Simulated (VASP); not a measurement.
# Cu (P6/mmm) in VASP: a series of runs

Cu is run at these levels: PBE; tasks: single point, relaxation of shape and atoms at fixed volume, relaxation of cell and atoms.

Program: VASP 6.6.1. These are calculated values, not measurements. Logs are shortened: lines on timing, memory, paths and dates and some standing lists are left out, and cuts for length are marked.

## 1. The cell of the first run

Symmetry: P6/mmm, No. 191, hexagonal system. Conventional cell: a = 2.281 Å, b = 2.281 Å, c = 2.195 Å, α = 90.00°, β = 90.00°, γ = 120.00°. Cu (site symmetry 6/mmm) has 8 Cu at 2.19 to 2.28 Å within 2.9 Å.

This isn't the form of Cu at room conditions, which is fcc.

## 2. Single point, PBE

File INCAR:

```
ALGO     = Normal         # electronic algorithm
EDIFF    = 1E-6           # SCF threshold, eV
ENCUT    = 600            # plane-wave cutoff, eV
GGA      = PE             # functional
GGA_COMPAT= False        
ISIF     = 2              # what is computed and relaxed
ISMEAR   = -1             # smearing method
LASPH    = True           # aspherical terms in the spheres
LCHARG   = True           # write CHGCAR
LELF     = True           # ELF
LREAL    = False          # projectors in reciprocal space
LVHAR    = True         
LWAVE    = False          # write WAVECAR
NBANDS   = 12             # bands
NELM     = 120            # most SCF steps
PREC     = Accurate       # precision mode
SIGMA    = 0.05           # smearing width, eV
```

File KPOINTS:

```
k-points
0
Gamma
  17 17 16
```

File POSCAR:

```
Cu
1.0
    2.2808046069      0.0000000000      0.0000000000
   -1.1404023035      1.9752347306      0.0000000000
    0.0000000000      0.0000000000      2.1949017144
Cu
1
Direct
    0.0000000000      0.0000000000      0.0000000000
```

Potentials or basis: VASP PAW PBE potentials, release 64 (Cu).

Launch:

```sh
cat potpaw_PBE.64/Cu/POTCAR > POTCAR
mpirun -np 1 vasp_std > vasp.out
```

OUTCAR:

```text
EDIFF = 1E-6
   ENCUT = 600
   GGA = PE
   ISIF = 2
   ISMEAR = -1
   LASPH = True
   LREAL = False
   NELM = 120
   PREC = Accurate

 ion  position               nearest neighbor table
   1  0.000  0.000  0.000-

  LATTYP: Found a hexagonal cell.
 ALAT       =     2.2808046069
 C/A-ratio  =     0.9623365841

  Lattice vectors:

 A1 = (   2.2808046069,   0.0000000000,   0.0000000000)
 A2 = (  -1.1404023035,   1.9752347306,   0.0000000000)
 A3 = (   0.0000000000,   0.0000000000,   2.1949017144)

Analysis of symmetry for initial positions (statically):
=====================================================================
 Subroutine PRICEL returns:
 Original cell was already a primitive cell.

 Routine SETGRP: Setting up the symmetry group for a
 hexagonal supercell.

 Subroutine GETGRP returns: Found 24 space group operations
 (whereof 24 operations were pure point group operations)
 out of a pool of 24 trial point group operations.

The static configuration has the point symmetry D_6h.

Analysis of symmetry for dynamics (positions and initial velocities):
=====================================================================
 Subroutine PRICEL returns:
 Original cell was already a primitive cell.

 Routine SETGRP: Setting up the symmetry group for a
 hexagonal supercell.

 Subroutine GETGRP returns: Found 24 space group operations
 (whereof 24 operations were pure point group operations)
 out of a pool of 24 trial point group operations.

The dynamic configuration has the point symmetry D_6h.

 Subroutine INISYM returns: Found 24 space group operations
 (whereof 24 operations are pure point group operations),
 and found     1 'primitive' translations

----------------------------------------------------------------------------------------

                                     Primitive cell

  volume of cell :       9.8883

  direct lattice vectors                    reciprocal lattice vectors
     2.280804607  0.000000000  0.000000000     0.438441766  0.253134472  0.000000000
    -1.140402303  1.975234731  0.000000000     0.000000000  0.506268943  0.000000000
     0.000000000  0.000000000  2.194901714     0.000000000  0.000000000  0.455601266

  length of vectors
     2.280804607  2.280804607  2.194901714     0.506268943  0.506268943  0.455601266

  position of ions in fractional coordinates (direct lattice)
     0.000000000  0.000000000  0.000000000

  ion indices of the primitive-cell ions
   primitive index   ion index
                 1           1

----------------------------------------------------------------------------------------

 KPOINTS: k-points

Automatic generation of k-mesh.
 Grid dimensions read from file:
 generate k-points for:   17   17   16

 Generating k-lattice:

  Cartesian coordinates                     Fractional coordinates (reciprocal lattice)
     0.025790692  0.014890263  0.000000000     0.058823529 -0.000000000  0.000000000
     0.000000000  0.029780526  0.000000000     0.000000000  0.058823529  0.000000000
     0.000000000  0.000000000  0.028475079     0.000000000  0.000000000  0.062500000

  Length of vectors
     0.029780526  0.029780526  0.028475079

  Shift w.r.t. Gamma in fractional coordinates (k-lattice)
     0.000000000  0.000000000  0.000000000

 Subroutine IBZKPT returns following result:
 ===========================================

 Found    297 irreducible k-points:

 Following reciprocal coordinates:
            Coordinates               Weight
  0.000000  0.000000  0.000000      1.000000
  0.058824  0.000000  0.000000      6.000000
  0.117647  0.000000  0.000000      6.000000
  0.176471  0.000000  0.000000      6.000000
  0.235294  0.000000  0.000000      6.000000
  0.294118  0.000000  0.000000      6.000000
[... 16 lines left out ...]
  0.411765  0.117647  0.000000     12.000000
  0.176471  0.176471  0.000000      6.000000
 [... further k-points ...]
   k-points           NKPTS =    297   k-points in BZ     NKDIM =    297   number of bands    NBANDS=     12
   number of dos      NEDOS =    301   number of ions     NIONS =      1
   total plane-waves  NPLWV =   5832
   dimension x,y,z NGX =    18 NGY =   18 NGZ =   18
   dimension x,y,z NGXF=    36 NGYF=   36 NGZF=   36
   ions per type =               1
   NGX,Y,Z   is equivalent  to a cutoff of  13.12, 13.12, 13.63 a.u.
   NGXF,Y,Z  is equivalent  to a cutoff of  26.24, 26.24, 27.27 a.u.
 SYSTEM =  unknown system
   PREC   = accura    normal or accurate (medium, high low for compatibility)
   ISTART =      0    job   : 0-new  1-cont  2-samecut
   ICHARG =      2    charge: 1-file 2-atom 10-const
   ISPIN  =      1    spin polarized calculation?
   LNONCOLLINEAR =      F non collinear calculations
   LSORBIT =      F    spin-orbit coupling
   LASPH  =      T    aspherical Exc in radial PAW
   ENCUT  =  600.0 eV  44.10 Ry    6.64 a.u.   4.56  4.56  4.38*2*pi/ulx,y,z
   NELM   =    120;   NELMIN=  2; NELMDL= -5     # of ELM steps
   EDIFF  = 0.1E-05   stopping-criterion for ELM
   LREAL  =      F    real-space projection
   EDIFFG = 0.1E-04   stopping-criterion for IOM
   NSW    =      0    number of steps for IOM
   IBRION =     -1    ionic relax: 0-MD 1-quasi-New 2-CG
   NFREE  =      0    steps in history (QN), initial steepest desc. (CG)
   ISIF   =      2    stress and relaxation
   ISYM   =      2    0-nonsym 1-usesym 2-fastsym
   POTIM  = 0.5000    time-step for ionic-motion
   TEBEG  =    0.0;   TEEND  =   0.0 temperature during run
   PSTRESS=    0.0 pullay stress
   NELECT =      11.0000    total number of electrons
   NUPDOWN=      -1.0000    fix difference up-down
   EMIN   =  10.00;   EMAX   =-10.00  energy-range for DOS
   EFERMI =   0.00;   METHOD = LEGACY
   ISMEAR =    -1;   SIGMA  =   0.05  broadening in eV -4-tet -1-fermi 0-gaus
   EFERMI_NEDOS =   21; number of points for ismear=-14 and -15
   IALGO  =     38    algorithm
   IMIX   =      4    mixing-type and parameters
     AMIX     =   0.40;   BMIX     =  1.00
     AMIX_MAG =   1.60;   BMIX_MAG =  1.00
  volume/ion in A,a.u.               =       9.89        66.73
  Fermi-wavevector in a.u.,A,eV,Ry     =   1.696283  3.205511 39.149100  2.877378
  Thomas-Fermi vector in A             =   2.777174
   LORBIT       =      0    0 simple, 1 ext, 2 COOP (PROOUT), +10 PAW based schemes
   GGA     = PE    functional components
   LHFCALC =     F    Hartree Fock is set to
   AEXX    =    0.0000 exact exchange contribution
   IVDW    =     0    specifies the selected vdW correction
   LEPSILON=     F    determine dielectric tensor
   LRPA    =     F    only Hartree local field effects (RPA)
 non-spin polarized calculation
  energy-cutoff  :      600.00
  volume of cell :        9.89
 maximum number of plane-waves:       345
   NGX =  9   NGY =  9   NGZ =  9

 number of electron      11.0000015 magnetization

 Free energy of the ion-electron system (eV)
  ---------------------------------------------------
  ext. energy  EPLUGINS =         0.00000000
  ---------------------------------------------------
  free energy    TOTEN  =        -2.98298139 eV

  energy without entropy =       -2.98158686  energy(sigma->0) =       -2.98228413

 E-fermi :  10.0131     XC(G=0): -13.7371

 val. band max:        9.9976703603   @ k =   0.1765   0.0588   0.4375
 cond. band min:      10.0205632323   @ k =   0.2941   0.1765   0.1250
 fundamental gap:      0.0228928721
 Fermi energy:        10.0131312504

 k-point     1 :       0.0000    0.0000    0.0000
  band No.  band energies     occupation
      1      -0.7130      2.00000
      2       4.5051      2.00000
      3       6.3201      2.00000
      4       6.3201      2.00000
      5       8.3464      2.00000
      6       8.3464      2.00000
      7      29.9558      0.00000
      8      34.5322      0.00000
      9      35.3017      0.00000
     10      38.2810      0.00000
     11      38.2810      0.00000
     12      40.4160      0.00000

 k-point     2 :       0.0588    0.0000    0.0000
  band No.  band energies     occupation
      1      -0.5693      2.00000
      2       4.5388      2.00000
      3       6.2651      2.00000
      4       6.3849      2.00000
      5       8.2991      2.00000
      6       8.3379      2.00000
      7      30.1538      0.00000
      8      33.6432      0.00000
      9      35.2199      0.00000
     10      36.8865      0.00000
     11      36.9651      0.00000
     12      41.9599      0.00000

 k-point     3 :       0.1176    0.0000    0.0000
  band No.  band energies     occupation
      1      -0.1452      2.00000
      2       4.6343      2.00000
      3       6.1166      2.00000
      4       6.5734      2.00000
      5       8.1658      2.00000
      6       8.3135      2.00000
      7      30.7372      0.00000
      8      31.0421      0.00000
      9      34.9398      0.00000
     10      34.9508      0.00000
     11      36.3850      0.00000
     12      44.3473      0.00000
[... 286 lines left out ...]
 k-point    23 :       0.4118    0.1176    0.0000
  band No.  band energies     occupation
      1       4.0099      2.00000
      2       5.1615      2.00000
      3       6.9651      2.00000
      4       7.1682      2.00000
      5       7.9917      2.00000
      6      10.1492      0.12350
      7      15.1331      0.00000
      8      24.0872      0.00000
      9      37.6949      0.00000
     10      38.0453      0.00000
     11      40.5227      0.00000
     12      43.1948      0.00000

 k-point    24 :       0.1765    0.1765    0.0000
  band No.  band energies     occupation
      1       2.7042      2.00000
      2       5.1748      2.00000
      3       5.3349      2.00000
      4       7.5460      2.00000
      5       8.0819      2.00000
      6       8.0979      2.00000
      7      23.5196      0.00000
      8      24.2721      0.00000
      9      34.8101      0.00000
     10      36.5589      0.00000
     11      41.2283      0.00000
     12      44.5183      0.00000

 [... further k-points ...]

------------------------ aborting loop because EDIFF is reached ----------------------------------------

  FORCE on cell =-STRESS in cart. coord.  units (eV):
  Direction    XX          YY          ZZ          XY          YZ          ZX
  --------------------------------------------------------------------------------------
  -------------------------------------------------------------------------------------
  Total        3.9953336      3.9953336      3.9681951     -0.0000000     -0.0000000      0.0000000
  in kB      647.3538865    647.3538865    642.9567011     -0.0000000     -0.0000000      0.0000000
  external PRESSURE =     645.8881580 kB  Pullay stress =       0.0000000 kB

 VOLUME and BASIS-vectors are now :
 -----------------------------------------------------------------------------
  energy-cutoff  :      600.00
  volume of cell :        9.89
      direct lattice vectors                 reciprocal lattice vectors
     2.280804607  0.000000000  0.000000000     0.438441766  0.253134472  0.000000000
    -1.140402303  1.975234731  0.000000000     0.000000000  0.506268943  0.000000000
     0.000000000  0.000000000  2.194901714     0.000000000  0.000000000  0.455601266

 POSITION                                       TOTAL-FORCE (eV/Angst)
 -----------------------------------------------------------------------------------
      0.00000      0.00000      0.00000        -0.000000      0.000000      0.000000
 -----------------------------------------------------------------------------------
    total drift:                                0.000000      0.000000      0.000000

  FREE ENERGIE OF THE ION-ELECTRON SYSTEM (eV)
  ---------------------------------------------------
  free  energy   TOTEN  =        -2.9829813916 eV

  energy  without entropy=       -2.9815868585  energy(sigma->0) =       -2.98228413
```

Run time: 35 s. Hardware: 1 thread of Intel Xeon 8481C, shared host; peak memory 0.15 GiB.

What came out:

| Quantity | Value |
| --- | --- |
| Free energy | -2.9830 eV |
| Pressure | 64.6 GPa |
| Band gap on the k mesh | zero (an odd number of electrons rules out a gap without spin polarisation) |

Caveat: the cell stands under pressure.

## 3. Single point, PBE

This run uses another cell than the first one, of 10.93 Å³/atom.

File INCAR:

```
  PREC = Accurate
  ENCUT = 600
  EDIFF = 1E-6
  ISMEAR = -1
  SIGMA = 0.05
  LREAL = False
  LASPH = True
  NELM = 120
  ALGO = Normal
  ISIF = 2
  LWAVE = False
  LCHARG = False
  GGA = PE
  NBANDS = 12
  GGA_COMPAT = False
```

File KPOINTS:

```
Automatic mesh
0
Gamma
  17 17 16
```

File POSCAR:

```
Cu
1.0
    2.3556972693      0.0000000000      0.0000000000
   -1.1778486346      2.0400936788      0.0000000000
    0.0000000000      0.0000000000      2.2741440861
Cu
1
Direct
    0.0000000000      0.0000000000      0.0000000000
```

Potentials or basis: VASP PAW PBE potentials, release 64 (Cu).

Launch:

```sh
cat potpaw_PBE.64/Cu/POTCAR > POTCAR
mpirun -np 1 vasp_std > vasp.out
```

Wall time 31 s (1 thread of Intel Xeon 8481C, shared host); peak memory 0.16 GiB.

The run converged. Its results:

```
Free energy            : -3.2889 eV
Pressure               : 32.3 GPa
Band gap on the k mesh : zero (an odd number of electrons rules out a gap without spin polarisation)
```

Stress tensor (GPa, compression positive):
```
32.41  0.00  0.00
 0.00 32.41  0.00
 0.00  0.00 32.00
```

Levels at points of the mesh, in eV from the Fermi level:
```csv
k point,band 2,band 3,band 4,band 5,band 6,band 7,band 8,band 9,band 10,band 11
"(0.00, 0.00, 0.00)",-4.87,-3.30,-3.30,-1.57,-1.57,18.71,23.68,23.80,26.50,26.50
"(0.00, 0.00, 0.50)",-3.06,-3.06,-2.52,-2.46,-2.46,2.36,28.72,31.37,31.63,31.63
```

Caveat: the cell stands under pressure.

## 4. Single point, PBE

This run uses another cell than the first one, of 5.85 Å³/atom.

File INCAR:

```
SYSTEM = Cu
PREC = Accurate ; ENCUT = 600
EDIFF = 1E-6 ; ISMEAR = -1
SIGMA = 0.05 ; LREAL = .False.
LASPH = .True. ; NELM = 120
ALGO = Normal ; ISIF = 2
LWAVE = .False. ; LCHARG = .False.
GGA = PE ; NBANDS = 12
GGA_COMPAT = .False.
```

File KPOINTS:

```
regular mesh
0
Gamma
  17 17 16
  0 0 0
```

File POSCAR:

```
Cu
1.0
    1.9227196687      0.0000000000      0.0000000000
   -0.9613598343      1.6651240774      0.0000000000
    0.0000000000      0.0000000000      1.8287663594
Cu
1
Direct
    0.0000000000      0.0000000000      0.0000000000
```

Launch:

```sh
cat potpaw_PBE.64/Cu/POTCAR > POTCAR
mpirun -np 1 vasp_std > vasp.out
```

Run time: 13 s. Hardware: 1 thread of Intel Xeon 8481C, shared host; peak memory 0.13 GiB.

The run converged, but its numbers aren't listed here, since they failed a check.

Caveat: atoms lie so close that the PAW spheres overlap strongly, which falsifies energies and pressures; the cell stands under pressure.

(Continued in part 2 of 2.)

The gap in the log of VASP goes by the Fermi energy; the results here count the filled bands.